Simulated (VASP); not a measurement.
# SiO3 (I4_1/amd) in VASP: single point with PBE

Aim: the single point of SiO3 with PBE.

Program: VASP 6.6.1. These are calculated values, not measurements. Logs are shortened: lines on timing, memory, paths and dates and some standing lists are left out, and cuts for length are marked.

### 1 The cell of the first run

Symmetry: I4_1/amd, No. 141, tetragonal system. Conventional cell: a = 6.680 Å, b = 6.680 Å, c = 3.647 Å, α = 90.00°, β = 90.00°, γ = 90.00°. Within 2.3 Å of Si (site symmetry -4m2) lie 6 O at 1.73 to 1.82 Å. Within 2.4 Å of O (site symmetry -4m2) lie 2 Si at 1.82 Å and 4 O at 2.16 Å. O (site symmetry 2/m) has 2 Si at 1.73 Å and 2 O at 2.16 Å within 2.3 Å.

The cell was generated, and may not be a known phase.

### 2 Single point, PBE

Input file INCAR:

```
PREC = Accurate
ENCUT = 600
EDIFF = 1E-6
ISMEAR = 0
SIGMA = 0.1
LREAL = False
LASPH = True
NELM = 120
ALGO = Normal
ISIF = 2
LWAVE = False
LCHARG = True
GGA = PE
LELF = True
LVHAR = True
NBANDS = 32
GGA_COMPAT = False
```

Input file KPOINTS:

```
regular mesh
0
Gamma
  6 6 6
```

Input file POSCAR:

```
SiO3
1.0
   -3.3402216300      3.3402216300      1.8233883400
    3.3402216300     -3.3402216300      1.8233883400
    3.3402216300      3.3402216300     -1.8233883400
Si O
2 6
Direct
    0.0000000000      0.0000000000      0.0000000000
    0.7500000000      0.2500000000      0.5000000000
    0.5000000000      0.5000000000      0.0000000000
    0.8750000000      0.6250000000      0.7500000000
    0.8750000000      0.1250000000      0.2500000000
    0.8750000000      0.1250000000      0.7500000000
    0.3750000000      0.1250000000      0.2500000000
    0.2500000000      0.7500000000      0.5000000000
```

Potentials or basis: VASP PAW PBE potentials, release 64 (Si, O).

Started as:

```bash
cat potpaw_PBE.64/Si/POTCAR potpaw_PBE.64/O/POTCAR > POTCAR
mpirun -np 1 vasp_std > vasp.out
```

OUTCAR:

```text
PREC = Accurate
   ENCUT = 600
   EDIFF = 1E-6
   ISMEAR = 0
   LREAL = False
   LASPH = True
   NELM = 120
   ISIF = 2
   GGA = PE

 ion  position               nearest neighbor table
   1  0.000  0.000  0.000-   4 1.73   7 1.73   6 1.73   5 1.73   3 1.82   3 1.82
   2  0.750  0.250  0.500-   4 1.73   7 1.73   6 1.73   5 1.73   8 1.82   8 1.82
   3  0.500  0.500  0.000-   1 1.82   1 1.82
   4  0.875  0.625  0.750-   1 1.73   2 1.73
   5  0.875  0.125  0.250-   1 1.73   2 1.73
   6  0.875  0.125  0.750-   1 1.73   2 1.73
   7  0.375  0.125  0.250-   1 1.73   2 1.73
   8  0.250  0.750  0.500-   2 1.82   2 1.82

  LATTYP: Found a body centered tetragonal cell.
 ALAT       =     6.6804432600
 C/A-ratio  =     0.5458884296

  Lattice vectors:

 A1 = (  -3.3402216300,   3.3402216300,   1.8233883400)
 A2 = (   3.3402216300,  -3.3402216300,   1.8233883400)
 A3 = (   3.3402216300,   3.3402216300,  -1.8233883400)

Analysis of symmetry for initial positions (statically):
=====================================================================
 Subroutine PRICEL returns:
 Original cell was already a primitive cell.

 Routine SETGRP: Setting up the symmetry group for a
 body centered tetragonal supercell.

 Subroutine GETGRP returns: Found 16 space group operations
 (whereof  8 operations were pure point group operations)
 out of a pool of 16 trial point group operations.

The static configuration has the point symmetry D_2d.
 The point group associated with its full space group is D_4h.

Analysis of symmetry for dynamics (positions and initial velocities):
=====================================================================
 Subroutine PRICEL returns:
 Original cell was already a primitive cell.

 Routine SETGRP: Setting up the symmetry group for a
 body centered tetragonal supercell.

 Subroutine GETGRP returns: Found 16 space group operations
 (whereof  8 operations were pure point group operations)
 out of a pool of 16 trial point group operations.

The dynamic configuration has the point symmetry D_2d.
 The point group associated with its full space group is D_4h.

 Subroutine INISYM returns: Found 16 space group operations
 (whereof  8 operations are pure point group operations),
 and found     1 'primitive' translations

----------------------------------------------------------------------------------------

                                     Primitive cell

  volume of cell :      81.3748

  direct lattice vectors                    reciprocal lattice vectors
    -3.340221630  3.340221630  1.823388340     0.000000000  0.149690666  0.274214762
     3.340221630 -3.340221630  1.823388340     0.149690666  0.000000000  0.274214762
     3.340221630  3.340221630 -1.823388340     0.149690666  0.149690666  0.000000000

  length of vectors
     5.063487545  5.063487545  5.063487545     0.312411638  0.312411638  0.211694570

  position of ions in fractional coordinates (direct lattice)
     0.000000000  0.000000000  0.000000000
     0.750000000  0.250000000  0.500000000
     0.500000000  0.500000000  0.000000000
     0.875000000  0.625000000  0.750000000
     0.875000000  0.125000000  0.250000000
     0.875000000  0.125000000  0.750000000
     0.375000000  0.125000000  0.250000000
     0.250000000  0.750000000  0.500000000

  ion indices of the primitive-cell ions
   primitive index   ion index
                 1           1
                 2           2
                 3           3
                 4           4
                 5           5
                 6           6
                 7           7
                 8           8

----------------------------------------------------------------------------------------

 KPOINTS: regular mesh

Automatic generation of k-mesh.
 Grid dimensions read from file:
 generate k-points for:    6    6    6

 Generating k-lattice:

  Cartesian coordinates                     Fractional coordinates (reciprocal lattice)
     0.000000000  0.024948444  0.045702460     0.166666667  0.000000000  0.000000000
     0.024948444  0.000000000  0.045702460     0.000000000  0.166666667  0.000000000
     0.024948444  0.024948444  0.000000000     0.000000000  0.000000000  0.166666667

  Length of vectors
     0.052068606  0.052068606  0.035282428

  Shift w.r.t. Gamma in fractional coordinates (k-lattice)
     0.000000000  0.000000000  0.000000000

 Subroutine IBZKPT returns following result:
 ===========================================

 Found     30 irreducible k-points:

 Following reciprocal coordinates:
            Coordinates               Weight
  0.000000  0.000000  0.000000      1.000000
  0.166667  0.000000  0.000000      8.000000
  0.333333 -0.000000  0.000000      8.000000
  0.500000  0.000000 -0.000000      4.000000
  0.166667  0.166667  0.000000      8.000000
  0.333333  0.166667  0.000000     16.000000
[... 16 lines left out ...]
 -0.333333 -0.333333  0.166667      8.000000
 -0.166667 -0.333333  0.166667      8.000000
 [... further k-points ...]
   k-points           NKPTS =     30   k-points in BZ     NKDIM =     30   number of bands    NBANDS=     32
   number of dos      NEDOS =    301   number of ions     NIONS =      8
   total plane-waves  NPLWV =  64000
   dimension x,y,z NGX =    40 NGY =   40 NGZ =   40
   dimension x,y,z NGXF=    80 NGYF=   80 NGZF=   80
   ions per type =               2   6
   NGX,Y,Z   is equivalent  to a cutoff of  13.13, 13.13, 13.13 a.u.
   NGXF,Y,Z  is equivalent  to a cutoff of  26.27, 26.27, 26.27 a.u.
 SYSTEM =  unknown system
   PREC   = accura    normal or accurate (medium, high low for compatibility)
   ISTART =      0    job   : 0-new  1-cont  2-samecut
   ICHARG =      2    charge: 1-file 2-atom 10-const
   ISPIN  =      1    spin polarized calculation?
   LNONCOLLINEAR =      F non collinear calculations
   LSORBIT =      F    spin-orbit coupling
   LASPH  =      T    aspherical Exc in radial PAW
   ENCUT  =  600.0 eV  44.10 Ry    6.64 a.u.  10.11 10.11 10.11*2*pi/ulx,y,z
   NELM   =    120;   NELMIN=  2; NELMDL= -5     # of ELM steps
   EDIFF  = 0.1E-05   stopping-criterion for ELM
   LREAL  =      F    real-space projection
   EDIFFG = 0.1E-04   stopping-criterion for IOM
   NSW    =      0    number of steps for IOM
   IBRION =     -1    ionic relax: 0-MD 1-quasi-New 2-CG
   NFREE  =      0    steps in history (QN), initial steepest desc. (CG)
   ISIF   =      2    stress and relaxation
   ISYM   =      2    0-nonsym 1-usesym 2-fastsym
   POTIM  = 0.5000    time-step for ionic-motion
   TEBEG  =    0.0;   TEEND  =   0.0 temperature during run
   PSTRESS=    0.0 pullay stress
   NELECT =      44.0000    total number of electrons
   NUPDOWN=      -1.0000    fix difference up-down
   EMIN   =  10.00;   EMAX   =-10.00  energy-range for DOS
   EFERMI =   0.00;   METHOD = LEGACY
   ISMEAR =     0;   SIGMA  =   0.10  broadening in eV -4-tet -1-fermi 0-gaus
   EFERMI_NEDOS =   21; number of points for ismear=-14 and -15
   IALGO  =     38    algorithm
   IMIX   =      4    mixing-type and parameters
     AMIX     =   0.40;   BMIX     =  1.00
     AMIX_MAG =   1.60;   BMIX_MAG =  1.00
  volume/ion in A,a.u.               =      10.17        68.64
  Fermi-wavevector in a.u.,A,eV,Ry     =   1.333713  2.520353 24.201923  1.778791
  Thomas-Fermi vector in A             =   2.462550
   LORBIT       =      0    0 simple, 1 ext, 2 COOP (PROOUT), +10 PAW based schemes
   GGA     = PE    functional components
   LHFCALC =     F    Hartree Fock is set to
   AEXX    =    0.0000 exact exchange contribution
   IVDW    =     0    specifies the selected vdW correction
   LEPSILON=     F    determine dielectric tensor
   LRPA    =     F    only Hartree local field effects (RPA)
 non-spin polarized calculation
 Gauss-broadening in eV      SIGMA  =   0.10
  energy-cutoff  :      600.00
  volume of cell :       81.37
 maximum number of plane-waves:      2734
   NGX = 21   NGY = 21   NGZ = 21

 number of electron      44.0000029 magnetization

 Free energy of the ion-electron system (eV)
  ---------------------------------------------------
  ext. energy  EPLUGINS =         0.00000000
  ---------------------------------------------------
  free energy    TOTEN  =       -50.20961957 eV

  energy without entropy =      -50.18164063  energy(sigma->0) =      -50.19563010

 E-fermi :   3.1752     XC(G=0): -10.3768

 val. band max:        3.1731113172   @ k =  -0.3333   0.3333   0.3333
 cond. band min:       3.1839617852   @ k =  -0.3333   0.3333   0.0000
 fundamental gap:      0.0108504680
 Fermi energy:         3.1751803713

 k-point     1 :       0.0000    0.0000    0.0000
  band No.  band energies     occupation
      1     -17.8415      2.00000
      2     -15.5773      2.00000
      3     -15.0179      2.00000
      4     -15.0179      2.00000
      5     -14.0118      2.00000
      6     -13.3692      2.00000
[... 24 lines left out ...]
     31      16.2517      0.00000
     32      17.0578      0.00000

 k-point     2 :       0.1667    0.0000    0.0000
  band No.  band energies     occupation
      1     -17.6225      2.00000
      2     -15.7407      2.00000
      3     -15.0075      2.00000
      4     -14.8666      2.00000
      5     -14.0025      2.00000
      6     -13.6643      2.00000
[... 24 lines left out ...]
     31      16.0170      0.00000
     32      16.4993      0.00000

 k-point     3 :       0.3333   -0.0000    0.0000
  band No.  band energies     occupation
      1     -17.0072      2.00000
      2     -15.8346      2.00000
      3     -15.2108      2.00000
      4     -14.9862      2.00000
      5     -14.3445      2.00000
      6     -13.6133      2.00000
[... 24 lines left out ...]
     31      15.5401      0.00000
     32      15.8643      0.00000

 k-point     4 :       0.5000    0.0000   -0.0000
  band No.  band energies     occupation
      1     -16.2792      2.00000
      2     -15.9244      2.00000
      3     -15.7998      2.00000
      4     -14.9753      2.00000
      5     -14.6480      2.00000
      6     -13.3958      2.00000
[... 24 lines left out ...]
     31      15.2831      0.00000
     32      15.7048      0.00000

 k-point     5 :       0.1667    0.1667    0.0000
  band No.  band energies     occupation
      1     -17.0845      2.00000
      2     -15.7557      2.00000
      3     -15.0963      2.00000
      4     -15.0391      2.00000
      5     -14.2600      2.00000
      6     -13.7576      2.00000
[... 584 lines left out ...]
     31      15.6745      0.00000
     32      16.1582      0.00000

 k-point    22 :      -0.1667    0.5000    0.1667
  band No.  band energies     occupation
      1     -16.6265      2.00000
      2     -16.1767      2.00000
      3     -15.3182      2.00000
      4     -15.0094      2.00000
      5     -14.6513      2.00000
      6     -13.2564      2.00000
[... 24 lines left out ...]
     31      15.3725      0.00000
     32      15.3903      0.00000

 k-point    23 :      -0.3333   -0.3333    0.1667
  band No.  band energies     occupation
      1     -16.4817      2.00000
      2     -16.2873      2.00000
      3     -15.3031      2.00000
      4     -15.0461      2.00000
      5     -14.7445      2.00000
      6     -13.1931      2.00000
[... 24 lines left out ...]
     31      15.3432      0.00000
     32      15.4747      0.00000

 k-point    24 :      -0.1667   -0.3333    0.1667
  band No.  band energies     occupation
      1     -16.4110      2.00000
      2     -16.0121      2.00000
      3     -15.3722      2.00000
      4     -14.9754      2.00000
      5     -14.8292      2.00000
      6     -13.4445      2.00000
[... 24 lines left out ...]
     31      15.5003      0.00000
     32      15.7266      0.00000

 [... further k-points ...]

------------------------ aborting loop because EDIFF is reached ----------------------------------------

  FORCE on cell =-STRESS in cart. coord.  units (eV):
  Direction    XX          YY          ZZ          XY          YZ          ZX
  --------------------------------------------------------------------------------------
  -------------------------------------------------------------------------------------
  Total        1.8447758      1.8447758     -3.3613652      0.0000000     -0.0000000      0.0000000
  in kB       36.3215562     36.3215562    -66.1814921      0.0000000     -0.0000000      0.0000000
  external PRESSURE =       2.1538734 kB  Pullay stress =       0.0000000 kB

 VOLUME and BASIS-vectors are now :
 -----------------------------------------------------------------------------
  energy-cutoff  :      600.00
  volume of cell :       81.37
      direct lattice vectors                 reciprocal lattice vectors
    -3.340221630  3.340221630  1.823388340     0.000000000  0.149690666  0.274214762
     3.340221630 -3.340221630  1.823388340     0.149690666  0.000000000  0.274214762
     3.340221630  3.340221630 -1.823388340     0.149690666  0.149690666  0.000000000

 POSITION                                       TOTAL-FORCE (eV/Angst)
 -----------------------------------------------------------------------------------
      0.00000      0.00000      0.00000        -0.000000      0.000000      0.000000
      0.00000      3.34022      0.91169        -0.000000     -0.000000     -0.000000
      0.00000      0.00000      1.82339        -0.000000     -0.000000     -0.000000
      1.67011      3.34022      1.36754         0.000000     -0.000000     -0.000000
     -1.67011      3.34022      1.36754         0.000000     -0.000000     -0.000000
     -0.00000      5.01033      0.45585         0.000000     -0.000000     -0.000000
      0.00000      1.67011      0.45585         0.000000     -0.000000     -0.000000
      3.34022      0.00000      0.91169         0.000000     -0.000000     -0.000000
 -----------------------------------------------------------------------------------
    total drift:                               -0.000000      0.000000      0.000000

  FREE ENERGIE OF THE ION-ELECTRON SYSTEM (eV)
  ---------------------------------------------------
  free  energy   TOTEN  =       -50.2096195692 eV

  energy  without entropy=      -50.1816406317  energy(sigma->0) =      -50.19563010
```

Wall time 2.3 min (1 thread of Intel Xeon 8481C, shared host); peak memory 0.26 GiB.

Results:

* Free energy: -50.2096 eV
* Pressure: 0.2 GPa
* Band gap on the k mesh: zero (bands 22 and 23 overlap by 0.37 eV)

Stress tensor (GPa, compression positive):
```
 3.63  0.00  0.00
 0.00  3.63  0.00
 0.00  0.00 -6.62
```

Levels at points of the mesh, in eV from the Fermi level:
```tsv
k point	band 19	band 20	band 21	band 22	band 23	band 24	band 25	band 26
(0.00, 0.00, 0.00)	-1.26	-1.12	-0.11	0.17	0.37	0.37	4.67	8.37
(0.50, 0.00, 0.00)	-1.55	-1.13	-0.23	0.00	0.29	0.80	8.33	10.00
(0.50, 0.50, 0.00)	-0.87	-0.87	-0.52	-0.52	0.09	0.09	7.33	7.33
(0.50, 0.50, 0.50)	-1.25	-1.25	-0.64	-0.64	-0.09	-0.09	8.37	8.37
```

Caveat: the stress differs along the axes, from -7 to 4 GPa.
